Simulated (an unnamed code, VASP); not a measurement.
# TlCl in VASP and in the unnamed code

Contents of INCAR:

```
PREC = Accurate
ENCUT = 500
EDIFF = 1E-6
ISMEAR = -1
SIGMA = 0.05
LREAL = False
LASPH = True
NELM = 120
ALGO = Normal
ISIF = 2
LWAVE = False
LCHARG = False
GGA = PE
NBANDS = 17
GGA_COMPAT = False
```

Contents of KPOINTS:

```
Automatic mesh
0
Gamma
  6 6 6
```

The input POSCAR:

```
TlCl
1.0
    3.8340000000      0.0000000000      0.0000000000
    0.0000000000      3.8340000000      0.0000000000
    0.0000000000      0.0000000000      3.7764900000
Tl Cl
1 1
Direct
    0.0000000000      0.0000000000      0.0000000000
    0.5000000000      0.5000000000      0.5000000000
```

Input for the unnamed code:

```yaml
crystal:
  lattice:
    - [3.834, 0.0, 0.0]
    - [0.0, 3.834, 0.0]
    - [0.0, 0.0, 3.77649]
  atoms:
    - { symbol: Tl, position: [0.0, 0.0, 0.0] }
    - { symbol: Cl, position: [0.5, 0.5, 0.5] }
basis:
  ecutwfc: 510.0
kpoints:
  mp_grid:
    grid: [6, 6, 6]
hamiltonian:
  pseudopotentials:
    kind: paw
scf:
  occupations:
    method: fermi_dirac
    width: 0.05
output:
  stress: true
```

Alike in both runs: task single point; functional PBE; k mesh 6 × 6 × 6; occupations fermi-dirac, width 0.05 eV; no spin polarisation.

```csv
,VASP,unnamed code
version,VASP 6.6.1,unnamed code
potentials or method,"VASP PAW PBE potentials, release 64 (Tl_d, Cl), cutoff 500 eV","plane waves, PAW"
valence electrons in the cell,20,20
```

|  | VASP | unnamed code | unnamed code less VASP |
| --- | --- | --- | --- |
| pressure (GPa) | 1.7 | 1.7 | +0.07 |
| traceless stress, the component that is largest in VASP (GPa) | 0.28 | 0.28 | 0.000 |

Neither program's run includes spin-orbit coupling.
